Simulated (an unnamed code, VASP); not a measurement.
# Os: VASP beside the unnamed code

INCAR

```
  ALGO = Normal
  EDIFF = 1E-6
  ENCUT = 520
  GGA = PE
  ISIF = 2
  ISMEAR = -1
  LASPH = True
  LCHARG = True
  LELF = True
  LREAL = False
  LVHAR = True
  LWAVE = False
  NBANDS = 15
  NELM = 100
  PREC = Accurate
  SIGMA = 0.05
```

File KPOINTS:

```
k-points
0
Gamma
  15 15 9
```

Contents of POSCAR:

```
Os
1.0
    2.7431834308      0.0000000000      0.0000000000
   -1.3715917155      2.3756665384      0.0000000000
    0.0000000000      0.0000000000      4.3340512682
Os
2
Direct
    0.3333333333      0.6666666667      0.2500000000
    0.6666666667      0.3333333333      0.7500000000
```

Input for the unnamed code:

```yaml
crystal:
  lattice:
    - [2.7431834308, 0.0, 0.0]
    - [-1.3715917155, 2.3756665384, 0.0]
    - [0.0, 0.0, 4.3340512682]
  atoms:
    - { symbol: Os, position: [0.3333333333, 0.6666666667, 0.25] }
    - { symbol: Os, position: [0.6666666667, 0.3333333333, 0.75] }
kpoints:
  mp_grid: { grid: [15, 15, 9] }
  band_path:
    path:
      - [0.0, 0.0, 0.0]
      - [0.5, 0.0, 0.0]
      - [0.3333333333, 0.3333333333, 0.0]
      - [0.0, 0.0, 0.0]
      - [0.0, 0.0, 0.5]
      - [0.5, 0.0, 0.5]
      - [0.3333333333, 0.3333333333, 0.5]
      - [0.0, 0.0, 0.5]
      - [0.5, 0.0, 0.5]
    npoints: 5
scf:
  occupations: { method: fermi_dirac, width: 0.05 }
hamiltonian:
  xc: pbe
  pseudopotentials: { kind: all_electron, lapw: { basis_error: 0.0005 } }
output:
  forces: true
  stress: true
  eigenvalues: true
```

Change from the starting cell: volume scaled by 1.01.

Alike in both runs: task single point; functional PBE; k mesh 15 × 15 × 9; occupations fermi-dirac, width 0.05 eV; no spin polarisation.

|  | VASP | unnamed code |
| --- | --- | --- |
| version | VASP 6.6.1 | unnamed code |
| potentials or method | VASP PAW PBE potentials, release 64 (Os), cutoff 520 eV | all-electron LAPW, scalar-relativistic |

```tsv
	VASP	unnamed code	unnamed code less VASP
pressure (GPa)	4.3	4.4	+0.06
traceless stress, the component that is largest in VASP (GPa)	0.32	0.40	+0.080
```

The unnamed code ran all-electron here, and VASP with PAW potentials.

Neither program's run includes spin-orbit coupling.

Cost of the runs:

- unnamed code: 73 s of wall time on 1 thread of an Arm Neoverse V2, started by `dft run input.yaml --threads 1 --pin off --max-ram 3072MiB --backend cpu --events-out ev --progress --plain --runs-dir out`.

Each time is that of a single run on a shared host, so it is rough. A run may also have computed things that aren't shown. The unnamed code was a development build. These times show the scale of the cost.
